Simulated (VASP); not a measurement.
A run of VASP 6.6.1 is set up as follows.

The input INCAR:

```
SYSTEM = Si2Ag
  PREC = Accurate
  ENCUT = 520
  EDIFF = 1E-7
  ISMEAR = 0
  SIGMA = 0.2
  LREAL = .FALSE.
  LASPH = .TRUE.
  NELM = 60
  ALGO = Normal
  ISIF = 2
  LWAVE = .FALSE.
  LCHARG = .TRUE.
  GGA = PE
  LELF = .TRUE.
  LVHAR = .TRUE.
  NBANDS = 50
```

Contents of KPOINTS:

```
Automatic mesh
0
G
  6 4 2
  0 0 0
```

The input POSCAR:

```
Si2Ag
1.0
   -0.0672437387     -0.0094460225      4.3974180626
    4.1119720039     -4.1371823398     -0.0536348143
    8.2077751950      8.2593042972     -0.1408815328
Si Ag
8 4
Direct
    0.4914791356      0.0022251532      0.1431958367
    0.4919945887     -0.0010391401      0.6432139819
    0.5069697080      0.9973401103      0.3567724992
    0.5083179927      1.0014491220      0.8567990630
    0.4930408318      0.2886573617      0.0003672960
    0.4956554263      0.2846174620      0.5002953727
    0.5076188054      0.7113639104      0.4998231056
    0.5049508971      0.7153866533      0.9995343275
    0.9992359684      0.9996500634      0.2499865801
    1.0001449426      1.0003436899      0.7499715399
    0.9989829461      0.5019422119      0.9998452203
    1.0016087574      0.4980634022      0.5001951773
```

Potentials or basis: VASP PAW PBE potentials, release 64 (Si, Ag).

Launch:

```bash
$ cat potpaw_PBE.64/Si/POTCAR potpaw_PBE.64/Ag/POTCAR > POTCAR
$ mpirun -np 1 vasp_std > vasp.out
```

**Question.** Estimate the band gap on the k mesh.

**Answer.** Zero (bands 38 and 39 overlap by 1.00 eV).

**Question.** Predict the largest force.

**Answer.** 0.007 eV/Å.

Stress tensor (GPa, compression positive):
```
-0.09  0.03  0.00
 0.03 -0.11  0.00
 0.00  0.00  0.05
```

Cost: the PBE single point behind this (12 atoms in its input) needed 9.4 min (wall time) on one MPI rank of Intel Xeon Platinum 8488C (Sapphire Rapids). The host was shared, so the time is rough.
